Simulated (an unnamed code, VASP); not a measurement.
# One calculation of PtS2, two programs

```
S Pt
1.0
     3.52356    0.00000    0.00000
    -1.76178    3.05149    0.00000
     0.00000    0.00000   18.49234
S Pt
2 1
Direct
  0.33333 0.66667 0.43261
  0.66667 0.33333 0.56739
  0.00000 0.00000 0.50000
```

Alike in both runs: task single point; functional PBE; k mesh 12 × 12 × 1; occupations gaussian, width 0.03 eV; non-collinear spin, spin-orbit coupling.

|  | VASP | unnamed code |
| --- | --- | --- |
| version | VASP 6.6.1 | unnamed code |
| potentials or method | VASP PAW PBE potentials, release 64 (S, Pt) | plane waves, PAW |
| plane-wave cutoff (eV) | 400 | 420 |
| valence electrons in the cell | 22 | 30 |

```tsv
	VASP	unnamed code	unnamed code less VASP
rms of the force components (eV/Å)	0.069	0.081	+0.0116
```

With one functional, cell and mesh, what is left measures potentials, basis and numerics. VASP's potentials hold 22 valence electrons a cell and the unnamed code's 30, so a difference there can come from the potentials and not from the codes.

Time and hardware:

|  | VASP | unnamed code |
| --- | --- | --- |
| wall time | not given | 13 s |
| run on | 1 core | 4 threads |
| processor | virtual AMD Turin | Intel Xeon Platinum 8259CL (Skylake/Cascade Lake) |
| launch command | `mpirun -np 1 vasp_ncl > vasp.out` | `dft run input.yaml --threads 4 --pin off --max-ram 10240MiB --backend cpu --events-out ev --progress --plain --runs-dir out` |

Each run was timed once on a host shared with other jobs, which can slow it. A time includes anything else that the run computed. The unnamed code was a development build.
